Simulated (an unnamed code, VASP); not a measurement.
## ZrO2 in VASP and in the unnamed code

File INCAR:

```
SYSTEM = ZrO2
ALGO = Normal ; EDIFF = 1E-6
ENCUT = 600 ; GGA = PE
GGA_COMPAT = .FALSE. ; ISIF = 2
ISMEAR = -1 ; LASPH = .TRUE.
LCHARG = .FALSE. ; LREAL = .FALSE.
LWAVE = .FALSE. ; NBANDS = 19
NELM = 120 ; PREC = Accurate
SIGMA = 0.02
```

The input KPOINTS:

```
k-points
0
G
  8 8 8
  0 0 0
```

POSCAR

```
ZrO2
1.0
    0.0000000000      2.5450727058      2.5450727058
    2.5450727058      0.0000000000      2.5450727058
    2.5450727058      2.5450727058      0.0000000000
Zr O
1 2
Direct
    0.0000000000      0.0000000000      0.0000000000
    0.7500000000      0.7500000000      0.7500000000
    0.2500000000      0.2500000000      0.2500000000
```

Contents of input.yaml:

```yaml
crystal:
  lattice:
    - [0.0, 2.5450727058, 2.5450727058]
    - [2.5450727058, 0.0, 2.5450727058]
    - [2.5450727058, 2.5450727058, 0.0]
  atoms:
    - { symbol: Zr, position: [0.0, 0.0, 0.0] }
    - { symbol: O, position: [0.75, 0.75, 0.75] }
    - { symbol: O, position: [0.25, 0.25, 0.25] }
kpoints:
  mp_grid: { grid: [8, 8, 8] }
  band_path:
    path:
      - [[0.0, 0.0, 0.0], [0.5, 0.0, 0.5], [0.625, 0.25, 0.625]]
      - [[0.375, 0.375, 0.75], [0.0, 0.0, 0.0], [0.5, 0.5, 0.5], [0.5, 0.25, 0.75], [0.5, 0.0, 0.5]]
    npoints: 10
hamiltonian:
  xc: pbe
scf:
  occupations: { method: fermi_dirac, width: 0.02 }
  n_extra_bands: 4
output:
  forces: true
  stress: true
  eigenvalues: true
```

Alike in both runs: functional PBE; k mesh 8 × 8 × 8; occupations fermi-dirac, width 0.02 eV; no spin polarisation.

```csv
,VASP,unnamed code
version,VASP 6.6.1,unnamed code
potentials or method,"VASP PAW PBE potentials, release 64 (Zr_sv, O)",unnamed-code PAW
plane-wave cutoff (eV),600,420
valence electrons in the cell,24,24
task,single point,band structure
```

|  | VASP | unnamed code | unnamed code less VASP |
| --- | --- | --- | --- |
| gap on the k mesh at the Fermi level (eV) | 3.35 | 3.36 | +0.006 |
| least direct gap on the mesh (eV) | 3.80 | 3.80 | +0.004 |
| pressure (GPa) | 3.8 | 3.7 | -0.08 |

With one functional, cell and mesh, what is left measures potentials, basis and numerics.

Run times:

- unnamed code: 0.82 s of wall time on 2 threads of an AMD EPYC 7R13 (Zen 3), started by `dft run input.yaml --threads 2 --pin off --max-ram 20275MiB --backend cpu --events-out ev --progress --plain --runs-dir out`.

Each run was timed once on a shared host, so it is rough. A run may also have computed things that aren't shown. The unnamed code was a development build.
